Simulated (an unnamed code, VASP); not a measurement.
**Cu2O: VASP beside the unnamed code**

The input POSCAR:

```
Cu2O
1.0
    4.2459160070      0.0000000000      0.0000000000
    0.0000000000      4.2459160070      0.0000000000
    0.0000000000      0.0000000000      4.2459160070
Cu O
4 2
Direct
    0.2500000000      0.2500000000      0.7500000000
    0.7500000000      0.2500000000      0.2500000000
    0.2500000000      0.7500000000      0.2500000000
    0.7500000000      0.7500000000      0.7500000000
    0.5000000000      0.5000000000      0.5000000000
    0.0000000000      0.0000000000      0.0000000000
```

Contents of INCAR.step1:

```
PREC     = Accurate       # precision mode
ENCUT    = 660            # plane-wave cutoff, eV
ISMEAR   = 0              # smearing method
SIGMA    = 0.02           # smearing width, eV
LREAL    = False          # projectors in reciprocal space
LASPH    = True           # aspherical terms in the spheres
NELM     = 120            # most SCF steps
NBANDS   = 37             # bands
GGA      = PE             # functional
ALGO     = Normal         # electronic algorithm
EDIFF    = 1E-5           # SCF threshold, eV
LWAVE    = True           # write WAVECAR
LCHARG   = False          # write CHGCAR
GGA_COMPAT= False
```

Contents of INCAR.step2:

```
PREC     = Accurate       # precision mode
ENCUT    = 660            # plane-wave cutoff, eV
EDIFF    = 1E-6           # SCF threshold, eV
ISMEAR   = 0              # smearing method
SIGMA    = 0.02           # smearing width, eV
LREAL    = False          # projectors in reciprocal space
LASPH    = True           # aspherical terms in the spheres
NELM     = 120            # most SCF steps
ALGO     = Normal         # electronic algorithm
ISIF     = 2              # what is computed and relaxed
LWAVE    = False          # write WAVECAR
LCHARG   = False          # write CHGCAR
METAGGA  = R2SCAN         # meta-GGA
LMIXTAU  = True         
NBANDS   = 37             # bands
ISTART   = 1            
GGA_COMPAT= False
```

The input KPOINTS:

```
Automatic mesh
0
Gamma
  6 6 6
```

Input for the unnamed code:

```yaml
crystal:
  lattice:
    - [4.245916007, 0.0, 0.0]
    - [0.0, 4.245916007, 0.0]
    - [0.0, 0.0, 4.245916007]
  atoms:
    - { symbol: Cu, position: [0.25, 0.25, 0.75] }
    - { symbol: Cu, position: [0.75, 0.25, 0.25] }
    - { symbol: Cu, position: [0.25, 0.75, 0.25] }
    - { symbol: Cu, position: [0.75, 0.75, 0.75] }
    - { symbol: O, position: [0.5, 0.5, 0.5] }
    - { symbol: O, position: [0.0, 0.0, 0.0] }
basis:
  ecutwfc: 500
kpoints:
  mp_grid: { grid: [6, 6, 6] }
  band_path:
    path:
      - [[0.0, 0.0, 0.0], [0.0, 0.5, 0.0], [0.5, 0.5, 0.0], [0.0, 0.0, 0.0], [0.5, 0.5, 0.5], [0.0, 0.5, 0.0]]
      - [[0.5, 0.5, 0.5], [0.5, 0.5, 0.0]]
    npoints: 10
hamiltonian:
  xc: r2scan
scf:
  occupations: { method: gaussian, width: 0.02 }
  n_extra_bands: 9
output:
  forces: true
  stress: true
  eigenvalues: true
```

Alike in both runs: task single point; functional r2SCAN; k mesh 6 × 6 × 6; occupations gaussian, width 0.02 eV; no spin polarisation.

```csv
,VASP,unnamed code
version,VASP 6.6.1,unnamed code
potentials or method,"VASP PAW PBE potentials, release 64 (Cu, O)","scalar-relativistic, plane waves, PAW"
plane-wave cutoff (eV),660,500
valence electrons in the cell,56,88
```

```tsv
	VASP	unnamed code	unnamed code less VASP
gap on the k mesh at the Fermi level (eV)	0.79	0.79	+0.005
least direct gap on the mesh (eV)	0.79	0.79	+0.005
pressure (GPa)	0.8	0.0	-0.81
```

VASP's potentials were made for PBE, not for r2SCAN. VASP's potentials hold 56 valence electrons a cell and the unnamed code's 88, so a difference there can come from the potentials and not from the codes.

Cost of the runs:

- unnamed code: 8 s of wall time on 4 threads of an Intel Xeon Platinum 8259CL (Skylake/Cascade Lake), started by `dft run input.yaml --threads 4 --pin off --max-ram 6144MiB --backend cpu --events-out ev --progress --plain --runs-dir out`.

Each run was timed once on a host shared with other jobs, which can slow it. A time includes anything else that the run computed. The unnamed code was a development build. These times show the scale of the cost.
